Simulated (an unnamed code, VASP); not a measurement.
**BP in VASP and in the unnamed code**

```
B P
1.0
     0.01130    2.26572    2.26572
     2.26572    0.01130    2.26572
     2.26572    2.26572    0.01130
B P
1 1
Direct
  0.99978 0.99978 0.99978
  0.75022 0.75022 0.75022
```

Change from the starting cell: equal xy, yz and zx engineering shears of +0.5 %, PAW files.

Alike in both runs: functional PBEsol; k mesh 8 × 8 × 8; no spin polarisation.

The unnamed code relaxed the structure, and its values are those at the end. VASP's run is a single point on that final structure, the one shown.

|  | VASP | unnamed code |
| --- | --- | --- |
| version | VASP 6.6.1 | unnamed code |
| potentials or method | VASP PAW PBE potentials, release 64 (B, P) | PAW with the unnamed code's default frozen-core files, scalar-relativistic |
| plane-wave cutoff (eV) | 500 | 420 |
| occupations | gaussian, width 0.01 eV | fixed |
| valence electrons in the cell | 8 | 8 |

|  | VASP | unnamed code | unnamed code less VASP |
| --- | --- | --- | --- |
| gap on the k mesh at the Fermi level (eV) | 1.12 | 1.13 | +0.005 |
| pressure (GPa) | 0.1 | 0.0 | -0.11 |

VASP's potentials were made for PBE, not for PBEsol.

Run times:

|  | VASP | unnamed code |
| --- | --- | --- |
| wall time | not given | 3.4 s |
| run on | 1 core | 1 thread |
| processor | Intel Xeon Platinum 8259CL (Skylake/Cascade Lake) | Intel Xeon Platinum 8488C (Sapphire Rapids) |
| launch command | `mpirun -np 1 vasp_std > vasp.out` | `dft run input.yaml --threads 1 --pin off --max-ram 3072MiB --backend cpu --events-out ev --progress --plain --runs-dir out` |

Each run was timed once on a host shared with other jobs, which can slow it. The unnamed code's time covers its whole relaxation, of 3 steps. The unnamed code was a development build.
